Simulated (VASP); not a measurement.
# Li16H (a cell with a defect) in VASP: a series of runs, part 3 of 3

VASP 6.6.1. Earlier steps stand in the parts before.

### Step 5. Single point, PBE+D3(BJ)

The input, INCAR:

```
SYSTEM = Li16H
PREC = Accurate
ENCUT = 520
EDIFF = 1E-7
ISMEAR = -1
SIGMA = 0.1
LREAL = Auto
LASPH = .True.
NELM = 60
ALGO = Normal
ISIF = 2
LWAVE = .False.
LCHARG = .True.
GGA = PE
IVDW = 12
LELF = .True.
LVHAR = .True.
NBANDS = 38
```

The input, KPOINTS:

```
Automatic mesh
0
Gamma
  3 3 3
  0 0 0
```

The input, POSCAR:

```
Li16H
1.0
    6.9800000000      0.0000000000      0.0000000000
    0.0000000000      6.9800000000      0.0000000000
    0.0000000000      0.0000000000      6.9800000000
Li H
16 1
Direct
   -0.0076825215      0.0056163324      0.0038236390
    0.5090366762     -0.0022638968     -0.0199107450
    0.0002828080      0.4996836676      0.0147583095
   -0.0077067335      0.0056110315      0.4962813754
    0.2572507163      0.2376434097      0.2500654728
    0.4887438395      0.5055444126      0.0076510029
    0.5090568768     -0.0022689112      0.5200150430
    0.7345323782      0.2474696275      0.2500451289
    0.0002623209      0.4996889685      0.4853445559
    0.2522931232      0.7684660458      0.2500601719
    0.2451206304      0.2546932665      0.7500381089
    0.4887648997      0.5055512894      0.4924538682
    0.7426574499      0.7556361032      0.2500399713
    0.7691979943      0.2873681948      0.7500588825
    0.2294712034      0.7413064470      0.7500439828
    0.7711969914      0.7218424069      0.7500644699
    0.9471812321      0.5085875358      0.7500534384
```

Potentials or basis: VASP PAW PBE potentials, release 64 (Li_sv, H).

Launch:

```sh
$ cat potpaw_PBE.64/Li_sv/POTCAR potpaw_PBE.64/H/POTCAR > POTCAR
$ mpirun -np 1 vasp_std > vasp.out
```

OUTCAR:

```text
SYSTEM = Li16H
   PREC = Accurate
   ENCUT = 520
   EDIFF = 1E-7
   ISMEAR = -1
   LREAL = Auto
   LASPH = .True.
   NELM = 60
   ISIF = 2
   GGA = PE
   IVDW = 12
 IVDW          = 12

 ion  position               nearest neighbor table
   1  0.992  0.006  0.004-
   2  0.509  0.998  0.980-
   3  0.000  0.500  0.015-
   4  0.992  0.006  0.496-
   5  0.257  0.238  0.250-
   6  0.489  0.506  0.008-
[... 9 lines left out ...]
  16  0.771  0.722  0.750-
  17  0.947  0.509  0.750-

  LATTYP: Found a simple cubic cell.
 ALAT       =     6.9800000000

  Lattice vectors:

 A1 = (   6.9800000000,   0.0000000000,   0.0000000000)
 A2 = (   0.0000000000,   6.9800000000,   0.0000000000)
 A3 = (   0.0000000000,   0.0000000000,   6.9800000000)

Analysis of symmetry for initial positions (statically):
=====================================================================
 Subroutine PRICEL returns:
[... 193 lines left out ...]
 cond. band min:       0.5179201064   @ k =  -0.3333   0.3333   0.0000
 fundamental gap:      0.0367443390
 Fermi energy:         0.5112150536

 k-point     1 :       0.0000    0.0000    0.0000
  band No.  band energies     occupation
      1     -46.2698      2.00000
      2     -46.2638      2.00000
      3     -46.1043      2.00000
      4     -46.0739      2.00000
      5     -46.0721      2.00000
      6     -46.0660      2.00000
[... 535 lines left out ...]
     35       3.6170      0.00000
     36       3.8390      0.00000
 [bands above 36 left out]

------------------------ aborting loop because EDIFF is reached ----------------------------------------

 Edisp (eV)   -2.66129

 E8    (eV) :    -1.1000

  FORCE on cell =-STRESS in cart. coord.  units (eV):
  Direction    XX          YY          ZZ          XY          YZ          ZX
  --------------------------------------------------------------------------------------
  -------------------------------------------------------------------------------------
  Total      -4.69418    -4.59834    -4.01605    -0.23669     0.00046     0.00009
  in kB     -22.11585   -21.66434   -18.92095    -1.11513     0.00216     0.00042
  external pressure =      -20.90 kB  Pullay stress =        0.00 kB

 VOLUME and BASIS-vectors are now :
 -----------------------------------------------------------------------------
  energy-cutoff  :      520.00
  volume of cell :      340.07
      direct lattice vectors                 reciprocal lattice vectors
     6.980000000  0.000000000  0.000000000     0.143266476  0.000000000  0.000000000
     0.000000000  6.980000000  0.000000000     0.000000000  0.143266476  0.000000000
     0.000000000  0.000000000  6.980000000     0.000000000  0.000000000  0.143266476

 POSITION                                       TOTAL-FORCE (eV/Angst)
 -----------------------------------------------------------------------------------
      6.92638      0.03920      0.02669         0.000774     -0.003678     -0.002560
      3.55308      6.96420      6.84102        -0.002831      0.001239     -0.010155
      0.00197      3.48779      0.10301        -0.002784      0.003159      0.010502
      6.92621      0.03916      3.46404         0.000514     -0.003374      0.002506
      1.79561      1.65875      1.74546         0.002349     -0.003010     -0.000069
      3.41143      3.52870      0.05340         0.000014     -0.004674     -0.001777
[... 9 lines left out ...]
      5.38295      5.03846      5.23545         0.002633     -0.004317     -0.000259
      6.61133      3.54994      5.23537         0.019798     -0.004823     -0.000016
 -----------------------------------------------------------------------------------
    total drift:                               -0.001266     -0.011492      0.000356

  FREE ENERGIE OF THE ION-ELECTRON SYSTEM (eV)
  ---------------------------------------------------
  free  energy   TOTEN  =       -37.0495274821 eV

  energy  without entropy=      -36.7776376501  energy(sigma->0) =      -36.91358257
```

OSZICAR:

```text
N       E                     dE             d eps       ncg     rms          rms(c)
DAV:   1     0.276181672744E+03    0.27618E+03   -0.20838E+04  1072   0.127E+03
DAV:   2     0.384650099951E+02   -0.23772E+03   -0.22253E+03  1088   0.339E+02
DAV:   3    -0.197428620138E+02   -0.58208E+02   -0.56757E+02  1964   0.848E+01
DAV:   4    -0.322308935654E+02   -0.12488E+02   -0.12321E+02  1840   0.645E+01
DAV:   5    -0.349798041885E+02   -0.27489E+01   -0.27479E+01  1906   0.184E+01    0.357E+00
DAV:   6    -0.344829709428E+02    0.49683E+00   -0.10864E+00  1444   0.530E+00    0.156E+00
DAV:   7    -0.343819283671E+02    0.10104E+00   -0.41773E-01  1640   0.193E+00    0.396E-01
DAV:   8    -0.343873756830E+02   -0.54473E-02   -0.59611E-02  1656   0.701E-01    0.208E-01
DAV:   9    -0.343881246443E+02   -0.74896E-03   -0.50380E-03  1632   0.253E-01    0.838E-02
DAV:  10    -0.343882476162E+02   -0.12297E-03   -0.65905E-04  1696   0.978E-02    0.234E-02
DAV:  11    -0.343882446811E+02    0.29351E-05   -0.49487E-05  1704   0.300E-02    0.891E-03
DAV:  12    -0.343882407803E+02    0.39008E-05   -0.55916E-06  1608   0.115E-02    0.222E-03
DAV:  13    -0.343882408197E+02   -0.39424E-07   -0.14992E-06  1552   0.555E-03    0.103E-03
DAV:  14    -0.343882407970E+02    0.22693E-07   -0.28730E-07  1240   0.257E-03
   1 F= -.37049527E+02 E0= -.36913583E+02  d E =-.271890E+00
```

It took 4.1 min on 1 thread of AMD EPYC 7R13 (Zen 3), shared host; peak memory 0.37 GiB.

What came out:

```yaml
Free_energy: -37.0495 eV
Largest_force: 0.025 eV/Å
Band_gap_on_the_k_mesh: zero (an odd number of electrons rules out a gap without spin polarisation)
Dispersion_energy_per_atom: -0.157 eV
```

Forces in eV/Å, atoms in the order of the input:
```
Li   0.001 -0.004 -0.003
Li  -0.003  0.001 -0.010
Li  -0.003  0.003  0.011
Li   0.001 -0.003  0.003
Li   0.002 -0.003  0.000
Li   0.000 -0.005 -0.002
Li  -0.003  0.001  0.010
Li   0.000 -0.006  0.000
Li  -0.003  0.004 -0.010
Li   0.006  0.004  0.000
Li  -0.018  0.017  0.000
Li   0.000 -0.004  0.002
Li  -0.008  0.007  0.000
Li   0.009  0.005  0.000
Li  -0.003 -0.007  0.000
Li   0.003 -0.004  0.000
H    0.020 -0.005  0.000
```

Caveat: the cutoff is under 1.25 times the usual one of these potentials, so pressure, stress and relaxed cells hold a basis-set (Pulay) error.

### Step 6. Single point, PBE+D3(BJ)

The input, INCAR:

```
SYSTEM = Li16H
PREC     = Accurate       ! precision mode
ENCUT    = 520            ! plane-wave cutoff, eV
EDIFF    = 1E-7           ! SCF threshold, eV
ISMEAR   = -1             ! smearing method
SIGMA    = 0.1            ! smearing width, eV
LREAL    = Auto         
LASPH    = .True.         ! aspherical terms in the spheres
NELM     = 80             ! most SCF steps
ALGO     = Normal         ! electronic algorithm
ISIF     = 2              ! what is computed and relaxed
LWAVE    = .False.        ! write WAVECAR
LCHARG   = .False.        ! write CHGCAR
GGA      = PE             ! functional
IVDW     = 12             ! dispersion correction
NBANDS   = 38             ! bands
```

The input, KPOINTS:

```
regular mesh
0
Gamma
  3 3 3
  0 0 0
```

The input, POSCAR:

```
Li16H
1.0
    6.9800000000      0.0000000000      0.0000000000
    0.0000000000      6.9800000000      0.0000000000
    0.0000000000      0.0000000000      6.9800000000
Li H
16 1
Direct
   -0.0048964183      0.0122653295      0.0083193410
    0.5021797994     -0.0097547278     -0.0179134670
    0.0007359599      0.4998922636      0.0119040115
   -0.0049065903      0.0122491404      0.4919694842
    0.2628140401      0.2442018625      0.2501560172
    0.4953186246      0.5078323782      0.0031002865
    0.5021875358     -0.0097696275      0.5182015759
    0.7325365330      0.2490906877      0.2501479943
    0.0007277937      0.4999070201      0.4883823782
    0.2521416905      0.7642260745      0.2501411175
    0.2471595989      0.2530502865      0.7501315186
    0.4953267908      0.5078502865      0.4971886819
    0.7455038682      0.7568441261      0.2501329513
    0.7549833811      0.2653974212      0.7501399713
    0.2142908309      0.7332740688      0.7501468481
    0.7787616046      0.7305212034      0.7501551576
    0.9947429799      0.5614085960      0.7501448424
```

Potentials or basis: VASP PAW PBE potentials, release 64 (Li_sv, H).

Launch:

```sh
$ cat potpaw_PBE.64/Li_sv/POTCAR potpaw_PBE.64/H/POTCAR > POTCAR
$ mpirun -np 1 vasp_std > vasp.out
```

OUTCAR:

```text
SYSTEM = Li16H
   PREC = Accurate
   ENCUT = 520
   EDIFF = 1E-7
   ISMEAR = -1
   LREAL = Auto
   LASPH = .True.
   NELM = 80
   ISIF = 2
   GGA = PE
   IVDW = 12
 IVDW          = 12

 ion  position               nearest neighbor table
   1  0.995  0.012  0.008-
   2  0.502  0.990  0.982-
   3  0.001  0.500  0.012-
   4  0.995  0.012  0.492-
   5  0.263  0.244  0.250-
   6  0.495  0.508  0.003-
[... 9 lines left out ...]
  16  0.779  0.731  0.750-
  17  0.995  0.561  0.750-

  LATTYP: Found a simple cubic cell.
 ALAT       =     6.9800000000

  Lattice vectors:

 A1 = (   6.9800000000,   0.0000000000,   0.0000000000)
 A2 = (   0.0000000000,   6.9800000000,   0.0000000000)
 A3 = (   0.0000000000,   0.0000000000,   6.9800000000)

Analysis of symmetry for initial positions (statically):
=====================================================================
 Subroutine PRICEL returns:
[... 193 lines left out ...]
 cond. band min:       0.5126597145   @ k =  -0.3333   0.3333   0.0000
 fundamental gap:      0.0339235557
 Fermi energy:         0.5079921170

 k-point     1 :       0.0000    0.0000    0.0000
  band No.  band energies     occupation
      1     -46.2612      2.00000
      2     -46.2555      2.00000
      3     -46.0799      2.00000
      4     -46.0770      2.00000
      5     -46.0741      2.00000
      6     -46.0668      2.00000
[... 535 lines left out ...]
     35       3.6308      0.00000
     36       3.8220      0.00000
 [bands above 36 left out]

------------------------ aborting loop because EDIFF is reached ----------------------------------------

 Edisp (eV)   -2.66127

 E8    (eV) :    -1.1001

  FORCE on cell =-STRESS in cart. coord.  units (eV):
  Direction    XX          YY          ZZ          XY          YZ          ZX
  --------------------------------------------------------------------------------------
  -------------------------------------------------------------------------------------
  Total      -4.48023    -4.60246    -4.03553    -0.16714     0.00049    -0.00182
  in kB     -21.10789   -21.68373   -19.01276    -0.78747     0.00229    -0.00857
  external pressure =      -20.60 kB  Pullay stress =        0.00 kB

 VOLUME and BASIS-vectors are now :
 -----------------------------------------------------------------------------
  energy-cutoff  :      520.00
  volume of cell :      340.07
      direct lattice vectors                 reciprocal lattice vectors
     6.980000000  0.000000000  0.000000000     0.143266476  0.000000000  0.000000000
     0.000000000  6.980000000  0.000000000     0.000000000  0.143266476  0.000000000
     0.000000000  0.000000000  6.980000000     0.000000000  0.000000000  0.143266476

 POSITION                                       TOTAL-FORCE (eV/Angst)
 -----------------------------------------------------------------------------------
      6.94582      0.08561      0.05807         0.005401      0.002371     -0.001430
      3.50521      6.91191      6.85496        -0.002914      0.000907     -0.005604
      0.00514      3.48925      0.08309        -0.003222      0.001345      0.004894
      6.94575      0.08550      3.43395         0.005831      0.002629      0.000954
      1.83444      1.70453      1.74609        -0.000097     -0.004287     -0.000558
      3.45732      3.54467      0.02164         0.004440      0.001489     -0.002912
[... 9 lines left out ...]
      5.43576      5.09904      5.23608         0.002401     -0.003635      0.000150
      6.94331      3.91863      5.23601         0.003992     -0.013938     -0.000029
 -----------------------------------------------------------------------------------
    total drift:                                0.016183      0.002116      0.000692

  FREE ENERGIE OF THE ION-ELECTRON SYSTEM (eV)
  ---------------------------------------------------
  free  energy   TOTEN  =       -37.0472163352 eV

  energy  without entropy=      -36.7741461741  energy(sigma->0) =      -36.91068125
```

stdout:

```text
POSCAR found type information on POSCAR LiH
 POSCAR found :  2 types and      17 ions
 scaLAPACK will be used
 LDA part: xc-table for (Slater+PW92), standard interpolation
 POSCAR, INCAR and KPOINTS ok, starting setup
 FFT: planning ... GRIDC
 FFT: planning ... GRID_SOFT
 FFT: planning ... GRID
 WAVECAR not read
 entering main loop
```

Run time: 4.6 min. Hardware: 1 thread of AMD EPYC 7R13 (Zen 3), shared host; peak memory 0.37 GiB.

Results:

```yaml
Free_energy: -37.0472 eV
Largest_force: 0.020 eV/Å
Band_gap_on_the_k_mesh: zero (an odd number of electrons rules out a gap without spin polarisation)
Dispersion_energy_per_atom: -0.157 eV
```

Forces in eV/Å, atoms in the order of the input:
```
Li   0.005  0.002 -0.001
Li  -0.003  0.001 -0.006
Li  -0.003  0.001  0.005
Li   0.006  0.003  0.001
Li   0.000 -0.004 -0.001
Li   0.004  0.001 -0.003
Li  -0.003  0.001  0.006
Li  -0.002 -0.005  0.000
Li  -0.003  0.001 -0.004
Li   0.004 -0.003  0.000
Li  -0.013  0.015 -0.001
Li   0.005  0.002  0.003
Li  -0.008  0.008  0.000
Li   0.007 -0.002  0.000
Li  -0.002 -0.003  0.000
Li   0.002 -0.004  0.000
H    0.004 -0.014  0.000
```

Levels at points of the mesh, in eV from the Fermi level:
| k point | band 22 | band 23 | band 24 | band 25 | band 26 | band 27 |
| --- | --- | --- | --- | --- | --- | --- |
| (0.00, 0.00, 0.00) | -1.10 | -1.05 | -0.31 | 0.25 | 0.27 | 0.28 |

Caveat: the cutoff is under 1.25 times the usual one of these potentials, so pressure, stress and relaxed cells hold a basis-set (Pulay) error.

### Step 7. The runs side by side

| cell | gap on the mesh (eV) | largest force (eV/Å) |
| --- | --- | --- |
| as given, atomic positions A | none | 0.01 |
| as given, atomic positions B | none | 0.01 |
| as given, atomic positions C | none | 0.02 |
| as given, atomic positions D | none | 0.02 |

Alike in all rows: task single point; level PBE+D3(BJ); potentials or basis VASP PAW PBE potentials, release 64 (Li_sv, H); no spin polarisation; k mesh 3 × 3 × 3; cutoff (eV) 520; smearing fermi-dirac 0.1 eV.

Caveats: the cutoff is under 1.25 times the usual one of these potentials, so pressure, stress and relaxed cells hold a basis-set (Pulay) error.

Absolute energies hang on the potentials; compare differences alone.

The gap in the log of VASP goes by the Fermi energy; the results here count the filled bands.